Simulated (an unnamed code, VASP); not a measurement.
# Mo3N2 in VASP and in the unnamed code

```
CELL_PARAMETERS angstrom
4.03311 0.00000 0.00000
0.00000 4.03311 0.00000
0.00000 0.00000 4.03311
ATOMIC_POSITIONS crystal
Mo 0.50000 0.00000 0.00000
Mo 0.00000 0.50000 0.00000
Mo 0.00000 0.00000 0.50000
N 0.50000 0.50000 0.50000
N 0.00000 0.00000 0.00000
```

Change from the starting cell: species swapped into the Tl2F3 type (Pm-3m, No. 221).

Alike in both runs: task relaxation of cell and atoms; functional PBE; k mesh 10 × 10 × 10; occupations gaussian, width 0.1 eV; no spin polarisation.

|  | VASP | unnamed code |
| --- | --- | --- |
| version | VASP 6.6.1 | unnamed code |
| potentials or method | VASP PAW PBE potentials, release 64 (Mo_sv, N) | scalar-relativistic, plane waves, PAW |
| plane-wave cutoff (eV) | 600 | 420 |
| valence electrons in the cell | 52 | 52 |

```tsv
	VASP	unnamed code	unnamed code less VASP
gap on the k mesh at the Fermi level, each at its own relaxed structure (eV)	none	none	-
relaxed volume (Å³/atom)	13.11	13.10	-0.014
relaxed length of the cell vector where the two differ most in proportion (Å)	4.032	4.031	-0.0014
```

A gap of «none» marks a metal or a gap that the smearing closes.

Run times:

- unnamed code: 26 s of wall time on 1 thread of an Arm Neoverse V2, started by `dft run input.yaml --threads 1 --pin off --max-ram 2560MiB --backend cpu --events-out ev --progress --plain --runs-dir out`.

Each time is that of a single run on a shared host, so it is rough. The unnamed code's time covers its whole relaxation, of 4 steps. The unnamed code was a development build.
